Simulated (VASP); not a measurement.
Here is a VASP 6.6.1 calculation.

The input INCAR:

```
SYSTEM = PbS
PREC = Accurate
ENCUT = 500
EDIFF = 1E-7
ISMEAR = 0
SIGMA = 0.01
LREAL = .False.
LASPH = .True.
NELM = 120
ALGO = Normal
ISIF = 3
LWAVE = .False.
LCHARG = .False.
GGA = PE
IBRION = 2
NSW = 100
EDIFFG = -0.01
GGA_COMPAT = .False.
NELMIN = 4
```

Contents of KPOINTS:

```
Automatic mesh
0
Gamma
  6 6 6
  0 0 0
```

POSCAR

```
PbS
1.0
    0.0000000000      2.9657500000      2.9657500000
    2.9657500000      0.0000000000      2.9657500000
    2.9657500000      2.9657500000      0.0000000000
Pb S
1 1
Direct
    0.0000000000      0.0000000000      0.0000000000
    0.5000000000      0.5000000000      0.5000000000
```

Potentials or basis: VASP PAW PBE potentials, release 64 (Pb_d, S).

Launch:

```sh
$ cat potpaw_PBE.64/Pb_d/POTCAR potpaw_PBE.64/S/POTCAR > POTCAR
$ mpirun -np 1 vasp_std > vasp.out
```

Task: What does it give for the band gap on the k mesh?

Result: 0.49 eV.

Task: What does it give for the relaxed cell?

Result: a = 4.247 Å, b = 4.247 Å, c = 4.247 Å, α = 60.00°, β = 60.00°, γ = 60.00°.

Task: Predict the relaxed volume.

Result: 27.07 Å³/atom.

Task: Estimate the space group after relaxing (to 0.1 Å).

Result: Fm-3m (No. 225).

Step by step:
```csv
step,energy change (eV),largest force (eV/Å),pressure (GPa),volume (Å³)
1,0.0000,0.0000,2.14,52.17
2,-0.0113,0.0000,-0.65,54.85
3,-0.0128,0.0000,0.01,54.15
```

Caveat: spin-orbit coupling is left out, which moves the levels of the heavy elements. Zero-point motion and thermal expansion aren't in these numbers.

The PBE cell relaxation behind this (2 atoms in its input) took 28 s of wall time on one MPI rank of Intel Xeon 8481C. The host was shared with other jobs, which can slow a run.
